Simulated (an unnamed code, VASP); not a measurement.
One calculation of CaSe, two programs

```
Ca Se
1.0
     0.00000    2.96754    3.02689
     2.96754    0.00000    3.02689
     2.96754    2.96754    0.00000
Ca Se
1 1
Cartesian
  0.0000 0.0000 0.0000
  2.9675 2.9675 3.0269
```

Change from the starting cell: uniaxial_z strain +2.0%.

Alike in both runs: task single point; functional r2SCAN; k mesh 8 × 8 × 8; no spin polarisation.

|  | VASP | unnamed code |
| --- | --- | --- |
| version | VASP 6.6.1 | unnamed code |
| potentials or method | VASP PAW PBE potentials, release 64 (Ca_sv, Se) | plane waves, PAW |
| plane-wave cutoff (eV) | 520 | 500 |
| occupations | gaussian, width 0.01 eV | fixed |
| valence electrons in the cell | 16 | 26 |

VASP gave:

```
gap on the k mesh at the Fermi level (eV)                     : 2.56
pressure (GPa)                                                : -0.7
traceless stress, the component that is largest in VASP (GPa) : -1.14
```

Question: What did the unnamed code give for the same quantities?

Answer: gap on the k mesh at the Fermi level (eV): 2.56; pressure (GPa): -1.0; traceless stress, the component that is largest in VASP (GPa): -1.11.

VASP's potentials were made for PBE, not for r2SCAN. VASP's potentials hold 16 valence electrons a cell and the unnamed code's 26, so a difference there can come from the potentials and not from the codes.

How long it took:

- unnamed code: 8.5 s of wall time on 4 threads of an Intel Xeon at 2.5 GHz (Skylake/Cascade Lake), started by `dft run input.yaml --threads 4 --pin off --max-ram 4608MiB --backend cpu --events-out ev --progress --plain --runs-dir out`.

Each time is that of a single run on a host shared with other jobs, which can slow it. A time includes anything else that the run computed. The unnamed code was a development build. These times show the scale of the cost.
